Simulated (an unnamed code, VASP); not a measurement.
**Two plane-wave programs on Al2Cu**

```
Al Cu
1.0
     4.08803    0.09198    0.00000
     0.09198    4.08803    0.00000
     0.00000    0.00000    2.85133
Al Cu
2 1
Direct
  0.50000 0.00000 0.50000
  0.00000 0.50000 0.50000
  0.00000 0.00000 0.00000
```

Change from the starting cell: strain +0.0450 x Voigt [0, 0, 0, 0, 0, 1], atoms carried along.

Alike in both runs: task single point; functional r2SCAN; k mesh 12 × 12 × 16; occupations gaussian, width 0.15 eV; no spin polarisation.

|  | VASP | unnamed code |
| --- | --- | --- |
| version | VASP 6.6.1 | unnamed code |
| potentials or method | VASP PAW PBE potentials, release 64 (Al, Cu) | scalar-relativistic, plane waves, PAW |
| plane-wave cutoff (eV) | 520 | 500 |
| valence electrons in the cell | 17 | 25 |

```csv
,VASP,unnamed code,unnamed code less VASP
gap on the k mesh at the Fermi level (eV),none,none,-
pressure (GPa),0.1,0.2,+0.13
"traceless stress, the component that is largest in VASP (GPa)",-2.37,-2.41,-0.038
```

VASP's potentials were made for PBE, not for r2SCAN. A gap of «none» marks a metal or a gap that the smearing closes. VASP's potentials hold 17 valence electrons a cell and the unnamed code's 25, so a difference there can come from the potentials and not from the codes.

Run times:

|  | VASP | unnamed code |
| --- | --- | --- |
| wall time | not given | 92 s |
| run on | 1 core | 1 thread |
| processor | Intel Xeon 6975P-C (Granite Rapids) | Intel Xeon at 2.5 GHz (Skylake/Cascade Lake) |
| launch command | `mpirun -np 1 vasp_std > vasp.out` | `dft run input.yaml --threads 1 --pin off --max-ram 2560MiB --backend cpu --events-out ev --progress --plain --runs-dir out` |

Each time is that of a single run on a host shared with other jobs, which can slow it. A time includes anything else that the run computed. The unnamed code was a development build. These times show the scale of the cost.
